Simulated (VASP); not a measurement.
Wanted: the native input for a VASP 6.6.1 run.

```
Task                   : relaxation of cell and atoms
Functional             : PBEsol
Potentials or basis    : VASP PAW PBE potentials, release 64 (Nb_sv, H)
Cutoff                 : 600 eV
k mesh                 : 16 × 16 × 16
Occupations            : fermi-dirac, width 0.05 eV
Spin                   : no spin polarisation
Target pressure        : 7 GPa
Dipole correction      : no
Further INCAR settings : ALGO = Normal; EDIFF = 1e-07; IBRION = 2; EDIFFG = -0.002; NSW = 100; ISIF = 3
```

The structure of NbH2 lies in POSCAR:

```
NbH2
1.0
    0.0000000000      2.2590399897      2.2590399897
    2.2590399897      0.0000000000      2.2590399897
    2.2590399897      2.2590399897      0.0000000000
Nb H
1 2
Direct
    0.0000000000      0.0000000000      0.0000000000
    0.2500000000      0.2500000000      0.2500000000
    0.7500000000      0.7500000000      0.7500000000
```

The input as run:

INCAR

```
PREC = Accurate
ENCUT = 600
EDIFF = 1E-7
ISMEAR = -1
SIGMA = 0.05
LREAL = False
LASPH = True
NELM = 60
ALGO = Normal
ISIF = 3
LWAVE = False
LCHARG = False
GGA = PS
IBRION = 2
NSW = 100
EDIFFG = -0.002
PSTRESS = 70.0
```

KPOINTS

```
regular mesh
0
Gamma
  16 16 16
```

Potentials or basis: VASP PAW PBE potentials, release 64 (Nb_sv, H).

The run is started by

```sh
$ cat potpaw_PBE.64/Nb_sv/POTCAR potpaw_PBE.64/H/POTCAR > POTCAR
$ mpirun -np 1 vasp_std > vasp.out
```

Results of the run:

```yaml
Relaxed_volume: 7.42 Å³/atom
Relaxed_cell: a = 3.157 Å, b = 3.157 Å, c = 3.157 Å, α = 60.00°, β = 60.00°, γ = 60.00°
Space_group_after_relaxing_to_0.1_Å: Fm-3m (No. 225)
Energy_change_on_relaxing_the_run_minimises_the_enthalpy: +5.4 meV/atom
Ionic_steps: 3
Pressure_after_relaxing: 7.0 GPa
Band_gap_on_the_k_mesh: zero (an odd number of electrons rules out a gap without spin polarisation)
```

Caveat: the cell is relaxed towards a set pressure, so the run minimises the enthalpy, not the energy; the PAW data sets were made with another functional, which shifts forces and pressure a little; an odd number of electrons without spin polarisation forces a metal; a magnetic or distorted state may lie lower.

It took 110 s on 1 thread of Oxide Virtual Turin-like Processor, on a shared host, peak memory 0.17 GiB.
